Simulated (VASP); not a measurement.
# BaZnSbF (P4/nmm) in VASP: further runs, part 2 of 3

VASP 6.6.1.

### Step 3. Relaxation of cell and atoms, PBE

This run uses another cell than the first one, of 24.08 Å³/atom.

INCAR reads:

```
SYSTEM = BaZnSbF
PREC = Accurate ; ENCUT = 600
EDIFF = 1E-7 ; ISMEAR = 0
SIGMA = 0.1 ; LREAL = .FALSE.
LASPH = .TRUE. ; NELM = 100
ALGO = Normal ; ISIF = 3
LWAVE = .FALSE. ; LCHARG = .FALSE.
GGA = PE ; IBRION = 2
NSW = 100 ; EDIFFG = -0.005
```

KPOINTS reads:

```
regular mesh
0
G
  8 8 4
  0 0 0
```

POSCAR reads:

```
BaZnSbF
1.0
    4.4383500000      0.0000000000      0.0000000000
    0.0000000000      4.4383500000      0.0000000000
    0.0000000000      0.0000000000      9.7789100000
Ba Zn Sb F
2 2 2 2
Direct
    0.0000000000      0.5000000000      0.3507900000
    0.5000000000      0.0000000000      0.6492100000
    0.5000000000      0.5000000000      0.0000000000
    0.0000000000      0.0000000000      0.0000000000
    0.5000000000      0.0000000000      0.1660400000
    0.0000000000      0.5000000000      0.8339600000
    0.5000000000      0.5000000000      0.5000000000
    0.0000000000      0.0000000000      0.5000000000
```

Potentials or basis: VASP PAW PBE potentials, release 64 (Ba_sv, Zn, Sb, F).

The run is started by

```bash
$ cat potpaw_PBE.64/Ba_sv/POTCAR potpaw_PBE.64/Zn/POTCAR potpaw_PBE.64/Sb/POTCAR potpaw_PBE.64/F/POTCAR > POTCAR
$ mpirun -np 1 vasp_std > vasp.out
```

OUTCAR:

```text
SYSTEM = BaZnSbF
   PREC = Accurate
   ENCUT = 600
   EDIFF = 1E-7
   ISMEAR = 0
   LREAL = .FALSE.
   LASPH = .TRUE.
   NELM = 100
   ISIF = 3
   GGA = PE
   IBRION = 2
   NSW = 100
   EDIFFG = -0.005

 ion  position               nearest neighbor table
   1  0.000  0.500  0.351-   7 2.66   8 2.66   8 2.66   7 2.66   5 3.62   5 3.62   5 3.62   5 3.62
                             2 4.29   2 4.29   2 4.29   2 4.29
   2  0.500  0.000  0.649-   7 2.66   8 2.66   7 2.66   8 2.66   6 3.62   6 3.62   6 3.62   6 3.62
                             1 4.29   1 4.29   1 4.29   1 4.29
   3  0.500  0.500  0.000-   5 2.75   6 2.75   5 2.75   6 2.75
   4  0.000  0.000  0.000-   5 2.75   6 2.75   6 2.75   5 2.75
   5  0.500  0.000  0.166-   3 2.75   4 2.75   3 2.75   4 2.75   1 3.62   1 3.62   1 3.62   1 3.62

   6  0.000  0.500  0.834-   3 2.75   4 2.75   4 2.75   3 2.75   2 3.62   2 3.62   2 3.62   2 3.62

   7  0.500  0.500  0.500-   1 2.66   2 2.66   2 2.66   1 2.66
   8  0.000  0.000  0.500-   1 2.66   2 2.66   1 2.66   2 2.66

  LATTYP: Found a simple tetragonal cell.
 ALAT       =     4.4383500000
 C/A-ratio  =     2.2032759922

  Lattice vectors:

 A1 = (   4.4383500000,   0.0000000000,   0.0000000000)
 A2 = (   0.0000000000,   4.4383500000,   0.0000000000)
 A3 = (   0.0000000000,   0.0000000000,   9.7789100000)

Analysis of symmetry for initial positions (statically):
=====================================================================
 Subroutine PRICEL returns:
 Original cell was already a primitive cell.

 Routine SETGRP: Setting up the symmetry group for a
 simple tetragonal supercell.

 Subroutine GETGRP returns: Found 16 space group operations
 (whereof  8 operations were pure point group operations)
 out of a pool of 16 trial point group operations.

The static configuration has the point symmetry D_2d.
 The point group associated with its full space group is D_4h.

Analysis of symmetry for dynamics (positions and initial velocities):
=====================================================================
 Subroutine PRICEL returns:
 Original cell was already a primitive cell.

 Routine SETGRP: Setting up the symmetry group for a
 simple tetragonal supercell.

 Subroutine GETGRP returns: Found 16 space group operations
 (whereof  8 operations were pure point group operations)
 out of a pool of 16 trial point group operations.

The dynamic configuration has the point symmetry D_2d.
 The point group associated with its full space group is D_4h.

 Subroutine INISYM returns: Found 16 space group operations
 (whereof  8 operations are pure point group operations),
 and found     1 'primitive' translations

----------------------------------------------------------------------------------------

                                     Primitive cell

  volume of cell :     192.6343

  direct lattice vectors                    reciprocal lattice vectors
     4.438350000  0.000000000  0.000000000     0.225308955  0.000000000  0.000000000
     0.000000000  4.438350000  0.000000000     0.000000000  0.225308955  0.000000000
     0.000000000  0.000000000  9.778910000     0.000000000  0.000000000  0.102260886

  length of vectors
     4.438350000  4.438350000  9.778910000     0.225308955  0.225308955  0.102260886

[... 82 lines left out ...]
 SYSTEM =  BaZnSbF
   PREC   = accura    normal or accurate (medium, high low for compatibility)
   ISTART =      0    job   : 0-new  1-cont  2-samecut
   ICHARG =      2    charge: 1-file 2-atom 10-const
   ISPIN  =      1    spin polarized calculation?
   LNONCOLLINEAR =      F non collinear calculations
   LSORBIT =      F    spin-orbit coupling
   LASPH  =      T    aspherical Exc in radial PAW
   ENCUT  =  600.0 eV  44.10 Ry    6.64 a.u.   8.86  8.86 19.53*2*pi/ulx,y,z
   NELM   =    100;   NELMIN=  2; NELMDL= -5     # of ELM steps
   EDIFF  = 0.1E-06   stopping-criterion for ELM
   LREAL  =      F    real-space projection
   EDIFFG = -.5E-02   stopping-criterion for IOM
   NSW    =    100    number of steps for IOM
   IBRION =      2    ionic relax: 0-MD 1-quasi-New 2-CG
   NFREE  =      1    steps in history (QN), initial steepest desc. (CG)
   ISIF   =      3    stress and relaxation
   ISYM   =      2    0-nonsym 1-usesym 2-fastsym
   POTIM  = 0.5000    time-step for ionic-motion
   TEBEG  =    0.0;   TEEND  =   0.0 temperature during run
   PSTRESS=    0.0 pullay stress
   NELECT =      68.0000    total number of electrons
   NUPDOWN=      -1.0000    fix difference up-down
   EMIN   =  10.00;   EMAX   =-10.00  energy-range for DOS
   EFERMI =   0.00;   METHOD = LEGACY
   ISMEAR =     0;   SIGMA  =   0.10  broadening in eV -4-tet -1-fermi 0-gaus
   EFERMI_NEDOS =   21; number of points for ismear=-14 and -15
   IALGO  =     38    algorithm
   IMIX   =      4    mixing-type and parameters
     AMIX     =   0.40;   BMIX     =  1.00
     AMIX_MAG =   1.60;   BMIX_MAG =  1.00
  volume/ion in A,a.u.               =      24.08       162.50
  Fermi-wavevector in a.u.,A,eV,Ry     =   1.157000  2.186413 18.213419  1.338649
  Thomas-Fermi vector in A             =   2.293615
   LORBIT       =      0    0 simple, 1 ext, 2 COOP (PROOUT), +10 PAW based schemes
   GGA     = PE    functional components
   LHFCALC =     F    Hartree Fock is set to
   AEXX    =    0.0000 exact exchange contribution
   IVDW    =     0    specifies the selected vdW correction
   LEPSILON=     F    determine dielectric tensor
   LRPA    =     F    only Hartree local field effects (RPA)
 conjugate gradient relaxation of ions
 non-spin polarized calculation
 Gauss-broadening in eV      SIGMA  =   0.10
  energy-cutoff  :      600.00
  volume of cell :      192.63
 maximum number of plane-waves:      6464
 NGX is ok and might be reduce to    36

--------------------------------------- Ionic step        1  -------------------------------------------

 number of electron      67.9999972 magnetization

 Free energy of the ion-electron system (eV)
  ---------------------------------------------------
  ext. energy  EPLUGINS =         0.00000000
  ---------------------------------------------------
  free energy    TOTEN  =       -32.17930550 eV

  energy without entropy =      -32.17579538  energy(sigma->0) =      -32.17755044

------------------------ aborting loop because EDIFF is reached ----------------------------------------

  FORCE on cell =-STRESS in cart. coord.  units (eV):
  Direction    XX          YY          ZZ          XY          YZ          ZX
  --------------------------------------------------------------------------------------
  -------------------------------------------------------------------------------------
  Total        2.4638424      2.4638424      2.3097212      0.0000000      0.0000000      0.0000000
  in kB       20.4922652     20.4922652     19.2104085      0.0000000      0.0000000      0.0000000
  external PRESSURE =      20.0649796 kB  Pullay stress =       0.0000000 kB
[... 107 lines left out ...]
  FREE ENERGIE OF THE ION-ELECTRON SYSTEM (eV)
  ---------------------------------------------------
  free  energy   TOTEN  =       -32.2245095465 eV

  energy  without entropy=      -32.2208958037  energy(sigma->0) =      -32.22270268

[... ionic steps 4 to 8 ...]

--------------------------------------- Ionic step        9  -------------------------------------------

 number of electron      68.0000044 magnetization

------------------------ aborting loop because EDIFF is reached ----------------------------------------
[... 79 lines left out ...]
--------------------------------------- Ionic step       11  -------------------------------------------

 number of electron      68.0000046 magnetization

 Free energy of the ion-electron system (eV)
  ---------------------------------------------------
  ext. energy  EPLUGINS =         0.00000000
  ---------------------------------------------------
  free energy    TOTEN  =       -32.22592103 eV

  energy without entropy =      -32.22225408  energy(sigma->0) =      -32.22408755

 E-fermi :   3.8173     XC(G=0):  -9.2848

 val. band max:        3.7825278940   @ k =   0.0000   0.0000   0.0000
 cond. band min:       3.9497615237   @ k =   0.1250   0.0000   0.0000
 fundamental gap:      0.1672336297
 Fermi energy:         3.8173014867

 k-point     1 :       0.0000    0.0000    0.0000
  band No.  band energies     occupation
      1     -24.3577      2.00000
      2     -24.2296      2.00000
      3     -20.1026      2.00000
      4     -20.0517      2.00000
      5      -9.5390      2.00000
      6      -9.5390      2.00000
[... 1021 lines left out ...]
     39       6.8150      0.00000
     40       6.8150      0.00000

 [... further k-points ...]
[... 5 lines left out ...]
  --------------------------------------------------------------------------------------
  -------------------------------------------------------------------------------------
  Total       -0.0038311     -0.0038311      0.0110240      0.0000000      0.0000000      0.0000000
  in kB       -0.0306770     -0.0306770      0.0882731      0.0000000      0.0000000      0.0000000
  external PRESSURE =       0.0089730 kB  Pullay stress =       0.0000000 kB
[... 23 lines left out ...]
  FREE ENERGIE OF THE ION-ELECTRON SYSTEM (eV)
  ---------------------------------------------------
  free  energy   TOTEN  =       -32.2259210252 eV

  energy  without entropy=      -32.2222540759  energy(sigma->0) =      -32.22408755

 reached required accuracy - stopping structural energy minimisation
```

Run time: 86 min. Hardware: 1 thread of Intel Xeon 8259CL, shared host; peak memory 0.64 GiB.

What came out:

| Quantity | Value |
| --- | --- |
| Free energy | -32.2259 eV |
| Relaxed volume | 25.01 Å³/atom |
| Relaxed cell | a = 4.488 Å, b = 4.488 Å, c = 9.935 Å, α = 90.00°, β = 90.00°, γ = 90.00° |
| Space group after relaxing (to 0.1 Å) | P4/nmm (No. 129) |
| Energy gained by relaxing | 5.8 meV/atom |
| Ionic steps | 11 |
| Pressure after relaxing | 0.0 GPa |
| Largest force after relaxing | 0.004 eV/Å |
| Band gap on the k mesh | zero (bands 34 and 35 overlap by 0.01 eV) |

Forces on the atoms (eV/Å):
```
Ba   0.000  0.000  0.002
Ba   0.000  0.000 -0.002
Zn   0.000  0.000  0.000
Zn   0.000  0.000  0.000
Sb   0.000  0.000 -0.004
Sb   0.000  0.000  0.004
F    0.000  0.000  0.000
F    0.000  0.000  0.000
```

The path:
| step | energy change (eV) | largest force (eV/Å) | pressure (GPa) | volume (Å³) |
| --- | --- | --- | --- | --- |
| 1 | 0.0000 | 0.2356 | 2.01 | 192.63 |
| 2 | -0.0432 | 0.1177 | -0.37 | 201.16 |
| 3 | -0.0452 | 0.0743 | 0.02 | 199.62 |
| 4 | -0.0452 | 0.0783 | -0.02 | 199.76 |
| 5 | -0.0457 | 0.0576 | -0.03 | 199.87 |
| 6 | -0.0462 | 0.0302 | -0.03 | 200.00 |
| 7 | -0.0463 | 0.0247 | -0.04 | 200.27 |
| 8 | -0.0464 | 0.0044 | -0.03 | 200.17 |
| 9 | -0.0465 | 0.0070 | 0.03 | 199.95 |
| 10 | -0.0465 | 0.0079 | 0.04 | 199.90 |
| 11 | -0.0466 | 0.0039 | 0.00 | 200.09 |

Final structure:
```xyz
8
Lattice="4.4878 0.0000 0.0000 0.0000 4.4878 0.0000 0.0000 0.0000 9.9347" Properties=species:S:1:pos:R:3 pbc="T T T"
Ba    0.0000    2.2439    3.4717
Ba    2.2439    4.4878    6.4630
Zn    2.2439    2.2439    0.0000
Zn    0.0000    4.4878    0.0000
Sb    2.2439    4.4878    1.6412
Sb    0.0000    2.2439    8.2935
F     2.2439    2.2439    4.9673
F     4.4878    0.0000    4.9673
```

Levels at points of the mesh, in eV from the Fermi level:
```
           k point  band 31  band 32  band 33  band 34  band 35  band 36  band 37  band 38
(0.00, 0.00, 0.00)    -1.97    -0.81    -0.52    -0.03    -0.03     1.27     1.83     2.01
(0.50, 0.00, 0.00)    -1.37    -1.37    -0.81    -0.81     1.39     1.39     2.31     2.31
(0.50, 0.50, 0.00)    -2.53    -2.53    -2.42    -2.42     1.71     1.71     1.79     1.79
(0.00, 0.00, 0.50)    -1.96    -1.14    -0.47    -0.05    -0.05     1.39     1.51     2.49
(0.50, 0.00, 0.50)    -1.29    -1.29    -0.81    -0.81     1.43     1.43     2.33     2.33
(0.50, 0.50, 0.50)    -2.54    -2.54    -2.40    -2.40     1.82     1.82     2.07     2.07
```

Caveat: semilocal functionals underestimate gaps, and a narrow one can read as zero; spin-orbit coupling is left out, which moves the levels of the heavy elements.

### Step 4. Single point, PBE

INCAR reads:

```
PREC     = Accurate       # precision mode
ENCUT    = 520            # plane-wave cutoff, eV
EDIFF    = 1E-7           # SCF threshold, eV
ISMEAR   = 0              # smearing method
SIGMA    = 0.1            # smearing width, eV
LREAL    = False          # projectors in reciprocal space
LASPH    = True           # aspherical terms in the spheres
NELM     = 60             # most SCF steps
ALGO     = Normal         # electronic algorithm
ISIF     = 2              # what is computed and relaxed
LWAVE    = False          # write WAVECAR
LCHARG   = False          # write CHGCAR
GGA      = PE             # functional
NBANDS   = 44             # bands
```

KPOINTS reads:

```
regular mesh
0
Gamma
  8 8 4
```

POSCAR reads:

```
BaZnSbF
1.0
    4.4750189964      0.0000000000      0.0000000000
    0.0000000000      4.4750189964      0.0000000000
    0.0000000000      0.0000000000      9.8761786740
Ba Zn Sb F
2 2 2 2
Direct
    0.0000000000      0.5000000000      0.3505011150
    0.5000000000      0.0000000000      0.6494988850
    0.5000000000      0.5000000000      0.0000000000
    0.0000000000      0.0000000000      0.0000000000
    0.5000000000      0.0000000000      0.1662578249
    0.0000000000      0.5000000000      0.8337421751
    0.5000000000      0.5000000000      0.5000000000
    0.0000000000      0.0000000000      0.5000000000
```

The run is started by

```bash
$ cat potpaw_PBE.64/Ba_sv/POTCAR potpaw_PBE.64/Zn/POTCAR potpaw_PBE.64/Sb/POTCAR potpaw_PBE.64/F/POTCAR > POTCAR
$ mpirun -np 1 vasp_std > vasp.out
```

It took 13 min on 1 thread of Intel Xeon 8481C, shared host; peak memory 0.56 GiB.

It converged, with:

* Free energy: -32.2203 eV
* Pressure: 0.6 GPa
* Largest force: 0.104 eV/Å
* Band gap on the k mesh: zero (bands 34 and 35 overlap by 0.01 eV)

Forces on the atoms (eV/Å):
```
Ba   0.000  0.000 -0.104
Ba   0.000  0.000  0.104
Zn   0.000  0.000  0.000
Zn   0.000  0.000  0.000
Sb   0.000  0.000 -0.011
Sb   0.000  0.000  0.011
F    0.000  0.000  0.000
F    0.000  0.000  0.000
```

Levels at points of the mesh, in eV from the Fermi level:
```
           k point  band 32  band 33  band 34  band 35  band 36  band 37
(0.00, 0.00, 0.00)    -0.83    -0.51    -0.03    -0.03     1.27     1.87
(0.50, 0.00, 0.00)    -1.39    -0.82    -0.82     1.41     1.41     2.30
(0.50, 0.50, 0.00)    -2.56    -2.44    -2.44     1.69     1.69     1.79
(0.00, 0.00, 0.50)    -1.16    -0.46    -0.05    -0.05     1.40     1.51
(0.50, 0.00, 0.50)    -1.31    -0.81    -0.81     1.45     1.45     2.34
(0.50, 0.50, 0.50)    -2.56    -2.43    -2.43     1.82     1.82     2.07
```

Caveat: semilocal functionals underestimate gaps, and a narrow one can read as zero; spin-orbit coupling is left out, which moves the levels of the heavy elements.

(Part 2 of 3 ends here.)

The gap in the log of VASP goes by the Fermi energy; the results here count the filled bands.